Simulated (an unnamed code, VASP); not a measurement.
AgI in VASP and in the unnamed code

POSCAR

```
AgI
1.0
    0.0000000000      3.2885749246      3.2885749246
    3.2885749246      0.0000000000      3.2885749246
    3.2885749246      3.2885749246      0.0000000000
Ag I
1 1
Direct
    0.0000000000      0.0000000000      0.0000000000
    0.2500000000      0.2500000000      0.2500000000
```

File INCAR.step1:

```
SYSTEM = AgI
ALGO = Normal
EDIFF = 1E-5
ENCUT = 550
GGA = PE
GGA_COMPAT = .FALSE.
ISMEAR = 0
LASPH = .TRUE.
LCHARG = .FALSE.
LREAL = .FALSE.
LWAVE = .TRUE.
NBANDS = 16
NELM = 120
PREC = Accurate
SIGMA = 0.01
```

Contents of INCAR.step2:

```
SYSTEM = AgI
ALGO = Normal
EDIFF = 1E-6
ENCUT = 550
GGA_COMPAT = .FALSE.
ISIF = 2
ISMEAR = 0
ISTART = 1
LASPH = .TRUE.
LCHARG = .TRUE.
LELF = .TRUE.
LMIXTAU = .TRUE.
LREAL = .FALSE.
LVHAR = .TRUE.
LWAVE = .FALSE.
METAGGA = R2SCAN
NBANDS = 16
NELM = 120
PREC = Accurate
SIGMA = 0.01
```

Contents of KPOINTS:

```
k-points
0
G
  4 4 4
  0 0 0
```

Input for the unnamed code:

```yaml
crystal:
  lattice:
    - [0.0, 3.2885749246, 3.2885749246]
    - [3.2885749246, 0.0, 3.2885749246]
    - [3.2885749246, 3.2885749246, 0.0]
  atoms:
    - { symbol: Ag, position: [0.0, 0.0, 0.0] }
    - { symbol: I, position: [0.25, 0.25, 0.25] }
kpoints:
  mp_grid: { grid: [4, 4, 4] }
hamiltonian:
  xc: r2scan
scf:
  occupations: { method: fixed }
  n_extra_bands: 4
output:
  forces: true
  stress: true
  eigenvalues: true
  write_density: true
  write_potential: true
  elf: true
  volumetric_format: npy
```

Alike in both runs: task single point; functional r2SCAN; k mesh 4 × 4 × 4; no spin polarisation.

|  | VASP | unnamed code |
| --- | --- | --- |
| version | VASP 6.6.1 | unnamed code |
| potentials or method | VASP PAW PBE potentials, release 64 (Ag, I) | plane waves, PAW |
| plane-wave cutoff (eV) | 550 | 500 |
| occupations | gaussian, width 0.01 eV | fixed |
| valence electrons in the cell | 18 | 36 |

The unnamed code gave:

```
gap on the k mesh at the Fermi level (eV) : 1.82
pressure (GPa)                            : 0.1
```

Question: What did VASP give for the same quantities?

Answer: gap on the k mesh at the Fermi level (eV): 1.79; pressure (GPa): 0.0.

VASP's potentials were made for PBE, not for r2SCAN. VASP's potentials hold 18 valence electrons a cell and the unnamed code's 36, so a difference there can come from the potentials and not from the codes.

Spin-orbit coupling is off throughout.

How long it took:

|  | VASP | unnamed code |
| --- | --- | --- |
| wall time | not given | 3 s |
| run on | 1 core | 4 threads |
| processor | AMD EPYC 7R13 (Zen 3) | Arm Neoverse N1 |
| launch command | `mpirun -np 1 vasp_std > vasp.out` | `dft run input.yaml --threads 4 --pin off --max-ram 3686MiB --backend cpu --events-out ev --progress --plain --runs-dir out` |

Each run was timed once on a host shared with other jobs, which can slow it. A time includes anything else that the run computed. The unnamed code was a development build.
